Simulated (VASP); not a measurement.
# AlN (R-3m) in VASP: notebook

AlN is run at these levels: r2SCAN; tasks: single point.

All numbers are computed with VASP 6.6.1; they aren't measurements. Logs are shortened: lines on timing, memory, paths and dates and some standing lists are left out, and cuts for length are marked.

### Step 1. The cell of the first run

Symmetry: R-3m, No. 166, trigonal system. Conventional cell: a = 2.941 Å, b = 2.941 Å, c = 6.965 Å, α = 90.00°, β = 90.00°, γ = 120.00°. Al (site symmetry -3m) has 6 N at 2.06 Å within 2.7 Å. Within 2.7 Å of N (site symmetry -3m) lie 6 Al at 2.06 Å.

### Step 2. Single point, r2SCAN (epitaxial 111 strain +3.0%)

File POSCAR:

```
AlN
1.0
   -0.0458542200      2.0335802857      2.0335802857
    2.0335802857     -0.0458542200      2.0335802857
    2.0335802857      2.0335802857     -0.0458542200
Al N
1 1
Direct
    0.0000000000      0.0000000000      0.0000000000
    0.5000000000      0.5000000000      0.5000000000
```

File INCAR.step1:

```
SYSTEM = AlN
  PREC = Accurate
  ENCUT = 520
  ISMEAR = 0
  SIGMA = 0.01
  LREAL = .False.
  LASPH = .True.
  NELM = 80
  NBANDS = 11
  GGA = PE
  ALGO = Normal
  EDIFF = 1E-4
  LWAVE = .True.
  LCHARG = .False.
```

File INCAR.step2:

```
SYSTEM = AlN
  PREC = Accurate
  ENCUT = 520
  EDIFF = 1E-7
  ISMEAR = 0
  SIGMA = 0.01
  LREAL = .False.
  LASPH = .True.
  NELM = 80
  ALGO = Normal
  ISIF = 2
  LWAVE = .False.
  LCHARG = .False.
  METAGGA = R2SCAN
  LMIXTAU = .True.
  NBANDS = 11
  ISTART = 1
```

File KPOINTS:

```
regular mesh
0
Gamma
  10 10 10
  0 0 0
```

Potentials or basis: VASP PAW PBE potentials, release 64 (Al, N).

Launch:

```bash
cat potpaw_PBE.64/Al/POTCAR potpaw_PBE.64/N/POTCAR > POTCAR
cp INCAR.step1 INCAR
mpirun -np 1 vasp_std > vasp.out
cp INCAR.step2 INCAR
mpirun -np 1 vasp_std > vasp.out
```

OUTCAR:

```text
SYSTEM = AlN
   PREC = Accurate
   ENCUT = 520
   EDIFF = 1E-7
   ISMEAR = 0
   LREAL = .False.
   LASPH = .True.
   NELM = 80
   ISIF = 2
   METAGGA = R2SCAN
   ISTART = 1

 ion  position               nearest neighbor table
   1  0.000  0.000  0.000-   2 2.06   2 2.06   2 2.06   2 2.06   2 2.06   2 2.06
   2  0.500  0.500  0.500-   1 2.06   1 2.06   1 2.06   1 2.06   1 2.06   1 2.06

  LATTYP: Found a trigonal (rhomboedric) cell.
 ALAT       =     2.8762823516
 COS(alpha) =     0.4773301370

  Lattice vectors:

 A1 = (  -0.0458542200,   2.0335802857,   2.0335802857)
 A2 = (   2.0335802857,  -0.0458542200,   2.0335802857)
 A3 = (   2.0335802857,   2.0335802857,  -0.0458542200)

Analysis of symmetry for initial positions (statically):
=====================================================================
 Subroutine PRICEL returns:
 Original cell was already a primitive cell.

 Routine SETGRP: Setting up the symmetry group for a
 trigonal (rhombohedral) supercell.

 Subroutine GETGRP returns: Found 12 space group operations
 (whereof 12 operations were pure point group operations)
 out of a pool of 12 trial point group operations.

The static configuration has the point symmetry D_3d.

Analysis of symmetry for dynamics (positions and initial velocities):
=====================================================================
 Subroutine PRICEL returns:
 Original cell was already a primitive cell.

 Routine SETGRP: Setting up the symmetry group for a
 trigonal (rhombohedral) supercell.

 Subroutine GETGRP returns: Found 12 space group operations
 (whereof 12 operations were pure point group operations)
 out of a pool of 12 trial point group operations.

The dynamic configuration has the point symmetry D_3d.

 Subroutine INISYM returns: Found 12 space group operations
 (whereof 12 operations are pure point group operations),
 and found     1 'primitive' translations

----------------------------------------------------------------------------------------

                                     Primitive cell

  volume of cell :      17.3883

  direct lattice vectors                    reciprocal lattice vectors
    -0.045854220  2.033580286  2.033580286    -0.237708180  0.243191794  0.243191794
     2.033580286 -0.045854220  2.033580286     0.243191794 -0.237708180  0.243191794
     2.033580286  2.033580286 -0.045854220     0.243191794  0.243191794 -0.237708180

  length of vectors
     2.876282352  2.876282352  2.876282352     0.418078553  0.418078553  0.418078553

  position of ions in fractional coordinates (direct lattice)
     0.000000000  0.000000000  0.000000000
     0.500000000  0.500000000  0.500000000

  ion indices of the primitive-cell ions
   primitive index   ion index
                 1           1
                 2           2

----------------------------------------------------------------------------------------

 KPOINTS: regular mesh

Automatic generation of k-mesh.
 Grid dimensions read from file:
 generate k-points for:   10   10   10

 Generating k-lattice:

  Cartesian coordinates                     Fractional coordinates (reciprocal lattice)
    -0.023770818  0.024319179  0.024319179     0.100000000  0.000000000 -0.000000000
     0.024319179 -0.023770818  0.024319179     0.000000000  0.100000000 -0.000000000
     0.024319179  0.024319179 -0.023770818     0.000000000  0.000000000  0.100000000

  Length of vectors
     0.041807855  0.041807855  0.041807855

  Shift w.r.t. Gamma in fractional coordinates (k-lattice)
     0.000000000  0.000000000  0.000000000

 Subroutine IBZKPT returns following result:
 ===========================================

 Found    116 irreducible k-points:

 Following reciprocal coordinates:
            Coordinates               Weight
  0.000000  0.000000  0.000000      1.000000
  0.100000  0.000000  0.000000      6.000000
  0.200000  0.000000  0.000000      6.000000
  0.300000  0.000000  0.000000      6.000000
  0.400000  0.000000  0.000000      6.000000
  0.500000 -0.000000 -0.000000      3.000000
[... 16 lines left out ...]
  0.300000  0.300000 -0.000000      6.000000
  0.400000  0.300000  0.000000     12.000000
 [... further k-points ...]
   k-points           NKPTS =    116   k-points in BZ     NKDIM =    116   number of bands    NBANDS=     11
   number of dos      NEDOS =    301   number of ions     NIONS =      2
   total plane-waves  NPLWV =  13824
   dimension x,y,z NGX =    24 NGY =   24 NGZ =   24
   dimension x,y,z NGXF=    48 NGYF=   48 NGZF=   48
   ions per type =               1   1
   NGX,Y,Z   is equivalent  to a cutoff of  13.87, 13.87, 13.87 a.u.
   NGXF,Y,Z  is equivalent  to a cutoff of  27.74, 27.74, 27.74 a.u.
 SYSTEM =  AlN
   PREC   = accura    normal or accurate (medium, high low for compatibility)
   ISTART =      1    job   : 0-new  1-cont  2-samecut
   ICHARG =      0    charge: 1-file 2-atom 10-const
   ISPIN  =      1    spin polarized calculation?
   LNONCOLLINEAR =      F non collinear calculations
   LSORBIT =      F    spin-orbit coupling
   LASPH  =      T    aspherical Exc in radial PAW
   ENCUT  =  520.0 eV  38.22 Ry    6.18 a.u.   5.35  5.35  5.35*2*pi/ulx,y,z
   NELM   =     80;   NELMIN=  2; NELMDL=  0     # of ELM steps
   EDIFF  = 0.1E-06   stopping-criterion for ELM
   LREAL  =      F    real-space projection
   EDIFFG = 0.1E-05   stopping-criterion for IOM
   NSW    =      0    number of steps for IOM
   IBRION =     -1    ionic relax: 0-MD 1-quasi-New 2-CG
   NFREE  =      0    steps in history (QN), initial steepest desc. (CG)
   ISIF   =      2    stress and relaxation
   ISYM   =      2    0-nonsym 1-usesym 2-fastsym
   POTIM  = 0.5000    time-step for ionic-motion
   TEBEG  =    0.0;   TEEND  =   0.0 temperature during run
   PSTRESS=    0.0 pullay stress
   NELECT =       8.0000    total number of electrons
   NUPDOWN=      -1.0000    fix difference up-down
   EMIN   =  10.00;   EMAX   =-10.00  energy-range for DOS
   EFERMI =   0.00;   METHOD = LEGACY
   ISMEAR =     0;   SIGMA  =   0.01  broadening in eV -4-tet -1-fermi 0-gaus
   EFERMI_NEDOS =   21; number of points for ismear=-14 and -15
   IALGO  =     38    algorithm
   IMIX   =      4    mixing-type and parameters
     AMIX     =   0.40;   BMIX     =  1.00
     AMIX_MAG =   1.60;   BMIX_MAG =  1.00
  volume/ion in A,a.u.               =       8.69        58.67
  Fermi-wavevector in a.u.,A,eV,Ry     =   1.263821  2.388276 21.731822  1.597244
  Thomas-Fermi vector in A             =   2.397158
   LORBIT       =      0    0 simple, 1 ext, 2 COOP (PROOUT), +10 PAW based schemes
   METAGGA = R2SCAN    functional components
   LHFCALC =     F    Hartree Fock is set to
   AEXX    =    0.0000 exact exchange contribution
   IVDW    =     0    specifies the selected vdW correction
   LEPSILON=     F    determine dielectric tensor
   LRPA    =     F    only Hartree local field effects (RPA)
 non-spin polarized calculation
 Gauss-broadening in eV      SIGMA  =   0.01
  energy-cutoff  :      520.00
  volume of cell :       17.39
 maximum number of plane-waves:       495
 NGX is ok and might be reduce to    24

 number of electron       8.0000001 magnetization

 Free energy of the ion-electron system (eV)
  ---------------------------------------------------
  ext. energy  EPLUGINS =         0.00000000
  ---------------------------------------------------
  free energy    TOTEN  =       -18.82673323 eV

  energy without entropy =      -18.82673323  energy(sigma->0) =      -18.82673323

 E-fermi :   9.4806     XC(G=0): -12.6286

 val. band max:        9.4304177542   @ k =   0.0000   0.0000   0.0000
 cond. band min:      13.9959443539   @ k =   0.5000   0.5000  -0.0000
 fundamental gap:      4.5655265997
 Fermi energy:         9.4805982325

 k-point     1 :       0.0000    0.0000    0.0000
  band No.  band energies     occupation
      1      -8.8061      2.00000
      2       8.9904      2.00000
      3       8.9904      2.00000
      4       9.4304      2.00000
      5      14.8541      0.00000
      6      21.5315      0.00000
      7      21.5315      0.00000
      8      22.6296      0.00000
      9      27.3380      0.00000
     10      27.3380      0.00000
     11      27.3770      0.00000

 k-point     2 :       0.1000    0.0000    0.0000
  band No.  band energies     occupation
      1      -8.6107      2.00000
      2       7.9953      2.00000
      3       8.8809      2.00000
      4       9.2702      2.00000
      5      15.5406      0.00000
      6      20.8546      0.00000
      7      21.8595      0.00000
      8      22.7984      0.00000
      9      25.7354      0.00000
     10      26.0024      0.00000
     11      28.2571      0.00000

 k-point     3 :       0.2000    0.0000    0.0000
  band No.  band energies     occupation
      1      -8.0459      2.00000
      2       5.8629      2.00000
      3       8.6131      2.00000
      4       8.9647      2.00000
      5      16.3754      0.00000
      6      20.3827      0.00000
      7      22.2017      0.00000
      8      22.7441      0.00000
      9      24.9284      0.00000
     10      25.7368      0.00000
     11      27.5398      0.00000
[... 267 lines left out ...]
 k-point    23 :       0.3000    0.3000   -0.0000
  band No.  band energies     occupation
      1      -6.6522      2.00000
      2       4.3176      2.00000
      3       6.9360      2.00000
      4       7.3642      2.00000
      5      16.1123      0.00000
      6      16.8449      0.00000
      7      21.3363      0.00000
      8      25.1916      0.00000
      9      25.5599      0.00000
     10      30.0763      0.00000
     11      33.8113      0.00000

 k-point    24 :       0.4000    0.3000    0.0000
  band No.  band energies     occupation
      1      -5.9567      2.00000
      2       3.3056      2.00000
      3       6.2339      2.00000
      4       7.1122      2.00000
      5      15.8919      0.00000
      6      16.5364      0.00000
      7      21.8105      0.00000
      8      25.4857      0.00000
      9      25.9610      0.00000
     10      31.4731      0.00000
     11      34.5756      0.00000

 [... further k-points ...]

------------------------ aborting loop because EDIFF is reached ----------------------------------------

  FORCE on cell =-STRESS in cart. coord.  units (eV):
  Direction    XX          YY          ZZ          XY          YZ          ZX
  --------------------------------------------------------------------------------------
  -------------------------------------------------------------------------------------
  Total       -1.5534832     -1.5534832     -1.5534832      0.7364554      0.7364554      0.7364554
  in kB     -143.1395028   -143.1395028   -143.1395028     67.8577342     67.8577342     67.8577342
  external PRESSURE =    -143.1395028 kB  Pullay stress =       0.0000000 kB

 VOLUME and BASIS-vectors are now :
 -----------------------------------------------------------------------------
  energy-cutoff  :      520.00
  volume of cell :       17.39
      direct lattice vectors                 reciprocal lattice vectors
    -0.045854220  2.033580286  2.033580286    -0.237708180  0.243191794  0.243191794
     2.033580286 -0.045854220  2.033580286     0.243191794 -0.237708180  0.243191794
     2.033580286  2.033580286 -0.045854220     0.243191794  0.243191794 -0.237708180

 POSITION                                       TOTAL-FORCE (eV/Angst)
 -----------------------------------------------------------------------------------
      0.00000      0.00000      0.00000        -0.000000      0.000000     -0.000000
      2.01065      2.01065      2.01065         0.000000     -0.000000      0.000000
 -----------------------------------------------------------------------------------
    total drift:                               -0.000000     -0.000000      0.000000

  FREE ENERGIE OF THE ION-ELECTRON SYSTEM (eV)
  ---------------------------------------------------
  free  energy   TOTEN  =       -18.8267332259 eV

  energy  without entropy=      -18.8267332259  energy(sigma->0) =      -18.82673323
```

It took 55 s on 1 thread of AMD EPYC 9R45 (Zen 5), shared host; peak memory 0.12 GiB.

What came out:

```yaml
Free_energy: -18.8267 eV
Pressure: -14.3 GPa
Band_gap_on_the_k_mesh: 4.57 eV (least direct gap 5.42 eV)
```

Stress tensor (GPa, compression positive):
```
-14.31   6.79   6.79
  6.79 -14.31   6.79
  6.79   6.79 -14.31
```

Caveat: the cell differs from its parent crystal (epitaxial 111 strain +3.0%); the cell stands under tension; the structure was generated, so it needn't be the stable form of AlN; the PAW data sets were made with another functional, which shifts forces and pressure a little. A k mesh can miss the band edges.

### Step 3. Single point, r2SCAN (epitaxial 111 strain +4.0%)

File POSCAR:

```
AlN
1.0
   -0.0610761100      2.0385470802      2.0385470802
    2.0385470802     -0.0610761100      2.0385470802
    2.0385470802      2.0385470802     -0.0610761100
Al N
1 1
Direct
    0.0000000000      0.0000000000      0.0000000000
    0.5000000000      0.5000000000      0.5000000000
```

File INCAR.step1:

```
  PREC = Accurate
  ENCUT = 520
  ISMEAR = 0
  SIGMA = 0.01
  LREAL = F
  LASPH = T
  NELM = 80
  NBANDS = 11
  GGA = PE
  ALGO = Normal
  EDIFF = 1E-4
  LWAVE = T
  LCHARG = F
```

File INCAR.step2:

```
  PREC = Accurate
  ENCUT = 520
  EDIFF = 1E-6
  ISMEAR = 0
  SIGMA = 0.01
  LREAL = F
  LASPH = T
  NELM = 80
  ALGO = Normal
  ISIF = 2
  LWAVE = F
  LCHARG = F
  METAGGA = R2SCAN
  LMIXTAU = T
  NBANDS = 11
  ISTART = 1
```

File KPOINTS:

```
Automatic mesh
0
Gamma
  10 10 10
```

Potentials or basis: VASP PAW PBE potentials, release 64 (Al, N).

Launch:

```bash
cat potpaw_PBE.64/Al/POTCAR potpaw_PBE.64/N/POTCAR > POTCAR
cp INCAR.step1 INCAR
mpirun -np 1 vasp_std > vasp.out
cp INCAR.step2 INCAR
mpirun -np 1 vasp_std > vasp.out
```

Run time: 54 s. Hardware: 1 thread of AMD EPYC 9R45 (Zen 5), shared host; peak memory 0.12 GiB.

It converged, with:

```
Free energy            : -18.7764 eV
Pressure               : -18.1 GPa
Band gap on the k mesh : 4.26 eV (least direct gap 5.05 eV)
```

Stress tensor (GPa, compression positive):
```
-18.06   8.66   8.66
  8.66 -18.06   8.66
  8.66   8.66 -18.06
```

Levels at points of the mesh, in eV from the valence-band top:
```
           k point  band 2  band 3  band 4  band 5  band 6  band 7
(0.00, 0.00, 0.00)   -0.57   -0.57    0.00    5.05   11.85   11.85
(0.50, 0.00, 0.00)   -8.49   -1.48   -1.12    6.22   10.94   11.51
(0.50, 0.50, 0.00)   -7.46   -3.39   -2.78    4.26    5.88   14.00
(0.50, 0.50, 0.50)   -8.06   -1.70   -1.70    5.50   10.26   10.26
```

Caveat: the cell differs from its parent crystal (epitaxial 111 strain +4.0%); the cell stands under tension; the structure was generated, so it needn't be the stable form of AlN; the PAW data sets were made with another functional, which shifts forces and pressure a little.
